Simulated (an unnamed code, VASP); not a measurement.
## One calculation of Pt, two programs

```
Pt
1.0
     2.70829    0.00000    0.00000
    -1.35415    2.34545    0.00000
     0.00000    0.00000    9.35302
Pt
4
Direct
  0.65449 0.36659 0.37500
  0.65449 0.36659 0.87500
  0.34551 0.63341 0.12500
  0.34551 0.63341 0.62500
```

Change from the starting cell: mode 1 frozen in at -0.078 Å and mode 2 at +0.078 Å (largest displacements).

Alike in both runs: task single point; functional LDA; k mesh 18 × 18 × 6; occupations gaussian, width 0.15 eV; no spin polarisation.

|  | VASP | unnamed code |
| --- | --- | --- |
| version | VASP 6.6.1 | unnamed code |
| potentials or method | VASP PAW LDA potentials, release 64 (Pt) | scalar-relativistic, plane waves, PAW |
| plane-wave cutoff (eV) | 520 | 420 |
| valence electrons in the cell | 40 | 72 |

The unnamed code gave:

```
gap on the k mesh at the Fermi level (eV)                     : none
pressure (GPa)                                                : 0.7
traceless stress, the component that is largest in VASP (GPa) : -1.20
rms of the force components (eV/Å)                            : 0.091
```

Q: Which values does VASP return?

A: gap on the k mesh at the Fermi level (eV): none; pressure (GPa): 1.8; traceless stress, the component that is largest in VASP (GPa): -1.26; rms of the force components (eV/Å): 0.093.

The unnamed code warns that its potentials were made for another functional, while VASP's fit it. LDA's correlation is that of Perdew and Zunger in VASP and of Perdew and Wang (1992) in the unnamed code. Atom by atom the forces differ by 0.003 eV/Å (rms over components). A gap of «none» marks a metal or a gap that the smearing closes. VASP's potentials hold 40 valence electrons a cell and the unnamed code's 72, so a difference there can come from the potentials and not from the codes.

Neither program's run includes spin-orbit coupling.

Time and hardware:

|  | VASP | unnamed code |
| --- | --- | --- |
| wall time | not given | 25 s |
| run on | 1 core | 4 threads |
| processor | Intel Xeon 8259CL | Arm Neoverse V1 |
| launch command | `mpirun -np 1 vasp_std > vasp.out` | `dft run input.yaml --threads 4 --pin off --max-ram 8192MiB --backend cpu --events-out ev --progress --plain --runs-dir out` |

Each time is that of a single run on a host shared with other jobs, which can slow it. A time includes anything else that the run computed. The unnamed code was a development build. These times show the scale of the cost.
